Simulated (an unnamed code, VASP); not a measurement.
## One calculation of Ga4As3N, two programs

```
CELL_PARAMETERS angstrom
3.66655 0.00000 0.00000
0.00000 3.66655 0.00000
0.00000 0.00000 11.07741
ATOMIC_POSITIONS crystal
Ga 0.00000 0.00000 0.17439
Ga 0.50000 0.50000 0.50000
Ga 0.00000 0.00000 0.82561
Ga 0.50000 0.50000 0.00000
As 0.50000 0.50000 0.22712
As 0.00000 0.00000 0.50000
As 0.50000 0.50000 0.77288
N 0.00000 0.00000 0.00000
```

Alike in both runs: task relaxation of cell and atoms; functional PBE; k mesh 6 × 6 × 2; occupations gaussian, width 0.1 eV; no spin polarisation.

```csv
,VASP,unnamed code
version,VASP 6.6.1,unnamed code
potentials or method,"VASP PAW PBE potentials, release 64 (Ga_d, As, N)","scalar-relativistic, plane waves, PAW"
plane-wave cutoff (eV),600,420
valence electrons in the cell,72,102
```

|  | VASP | unnamed code | unnamed code less VASP |
| --- | --- | --- | --- |
| gap on the k mesh at the Fermi level, each at its own relaxed structure (eV) | none | none | - |
| relaxed volume (Å³/atom) | 18.34 | 18.20 | -0.140 |
| relaxed length of the cell vector where the two differ most in proportion (Å) | 11.076 | 10.989 | -0.0876 |

A gap of «none» marks a metal or a gap that the smearing closes. VASP's potentials hold 72 valence electrons a cell and the unnamed code's 102, so a difference there can come from the potentials and not from the codes.

Time and hardware:

- unnamed code: 41 s of wall time on 1 thread of an Intel Xeon Platinum 8488C (Sapphire Rapids), started by `dft run input.yaml --threads 1 --pin off --max-ram 2560MiB --backend cpu --events-out ev --progress --plain --runs-dir out`.

Each time is that of a single run on a host shared with other jobs, which can slow it. The unnamed code's time covers its whole relaxation, of 5 steps. The unnamed code was a development build. These times show the scale of the cost.
